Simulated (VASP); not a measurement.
Runs of VASP 6.6.1 on Ga. The structure is that of space group Fm-3m (No. 225), or close to it. The cells are those of the table. 

| cell | gap on the mesh (eV) | pressure (GPa) |
| --- | --- | --- |
| a = 2.974 Å, angles 60.0°, 1 atom | none | (a) |
| a = 2.934 Å, angles 60.0°, 1 atom | none | 3.4 |
| a = 3.053 Å, angles 60.0°, 1 atom | none | -2.4 |
| a = 3.014 Å, angles 60.0°, 1 atom | none | -0.9 |
| a = 2.994 Å, angles 60.0°, 1 atom | none | (b) |

Alike in all rows: task single point; level PBE; potentials or basis VASP PAW PBE potentials, release 64 (Ga_d); no spin polarisation; k mesh 17 × 17 × 17; cutoff (eV) 520; smearing fermi-dirac 0.05 eV.

Task: Estimate the missing entries.

Result: (a) 1.1; (b) 0.0.

A k mesh can miss the band edges, and the runs leave out spin-orbit coupling on Ga.

A gap of «none» marks levels without a gap at the run's occupations.

Timing: 5 timed runs behind this (PBE single point) needed 19 to 23 s of wall time each (median 20 s), on one MPI rank of Intel Xeon Platinum 8488C (Sapphire Rapids). Launch command: `mpirun -np 1 vasp_std > vasp.out`. The hosts were shared with other jobs, which can slow a run.
